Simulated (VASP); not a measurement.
Here is a VASP 6.6.1 calculation.

POSCAR

```
MgO
1.0
    2.5918689390      0.0000000000      0.0000000000
    0.0000000000      2.5918689390      0.0000000000
    0.0000000000      0.0000000000      2.6163929594
Mg O
1 1
Direct
    0.0000000000      0.0000000000      0.0000000000
    0.5000000000      0.5000000000      0.5000000000
```

The input INCAR.step1:

```
SYSTEM = MgO
  ALGO = Normal
  EDIFF = 1E-5
  ENCUT = 920
  GGA = PE
  GGA_COMPAT = .FALSE.
  ISMEAR = 0
  LASPH = .TRUE.
  LCHARG = .FALSE.
  LREAL = .FALSE.
  LWAVE = .TRUE.
  NBANDS = 15
  NELM = 120
  PREC = Accurate
  SIGMA = 0.01
```

INCAR.step2

```
SYSTEM = MgO
  ALGO = Normal
  EDIFF = 1E-6
  ENCUT = 920
  GGA_COMPAT = .FALSE.
  ISIF = 2
  ISMEAR = 0
  ISTART = 1
  LASPH = .TRUE.
  LCHARG = .TRUE.
  LELF = .TRUE.
  LMIXTAU = .TRUE.
  LREAL = .FALSE.
  LVHAR = .TRUE.
  LWAVE = .FALSE.
  METAGGA = R2SCAN
  NBANDS = 15
  NELM = 120
  PREC = Accurate
  SIGMA = 0.01
```

File KPOINTS:

```
k-points
0
G
  10 10 10
  0 0 0
```

Potentials or basis: VASP PAW PBE potentials, release 64 (Mg_sv, O).

Launch:

```console
$ cat potpaw_PBE.64/Mg_sv/POTCAR potpaw_PBE.64/O/POTCAR > POTCAR
$ cp INCAR.step1 INCAR
$ mpirun -np 1 vasp_std > vasp.out
$ cp INCAR.step2 INCAR
$ mpirun -np 1 vasp_std > vasp.out
```

**Question.** What does it give for the pressure?

**Answer.** 5.1 GPa.

**Question.** Predict the band gap on the k mesh.

**Answer.** 3.74 eV (least direct gap 4.81 eV).

Stress tensor (GPa, compression positive):
```
7.40 0.00 0.00
0.00 7.40 0.00
0.00 0.00 0.63
```

Caveat: the cell differs from its parent crystal (epitaxial xy strain -1.2%); the stress differs along the axes, from 1 to 7 GPa; the structure was generated, so it needn't be the stable form of MgO; the PAW data sets were made with another functional, which shifts forces and pressure a little. A k mesh can miss the band edges.

Cost: the r2SCAN single point behind this (2 atoms in its input) took 7.4 min on one MPI rank of Intel Xeon Platinum 8259CL (Skylake/Cascade Lake). The host was shared, so the time is rough.
